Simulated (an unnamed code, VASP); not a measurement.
**Co: VASP beside the unnamed code**

```
Co
1.0
     2.48736    0.00000    0.00000
    -1.24368    2.15412    0.00000
     0.00000    0.00000    4.06329
Co
2
Cartesian
  1.2437 0.7180 1.0559
  0.0000 1.4361 3.0074
```

Alike in both runs: task relaxation of cell and atoms; functional PBE; k mesh 9 × 9 × 4; occupations gaussian, width 0.1 eV; collinear spin.

|  | VASP | unnamed code |
| --- | --- | --- |
| version | VASP 6.6.1 | unnamed code |
| potentials or method | VASP PAW PBE potentials, release 64 (Co) | scalar-relativistic, plane waves, PAW |
| plane-wave cutoff (eV) | 600 | 420 |
| valence electrons in the cell | 18 | 34 |

The unnamed code gave:

* gap on the k mesh at the Fermi level, each at its own relaxed structure (eV): none
* net moment per atom (μB): 1.57
* size of the moment on the site where the two differ most (μB): 1.65
* relaxed volume (Å³/atom): 10.82
* relaxed length of the cell vector where the two differ most in proportion (Å): 4.042

Problem. Estimate VASP's values.

Solution. gap on the k mesh at the Fermi level, each at its own relaxed structure (eV): none; net moment per atom (μB): 1.55; size of the moment on the site where the two differ most (μB): 1.57; relaxed volume (Å³/atom): 10.76; relaxed length of the cell vector where the two differ most in proportion (Å): 4.029.

Site moments also hang on the region over which each program counts them. A gap of «none» marks a metal or a gap that the smearing closes. VASP's potentials hold 18 valence electrons a cell and the unnamed code's 34, so a difference there can come from the potentials and not from the codes.

The k mesh is coarse, so the values compare programs but aren't converged.
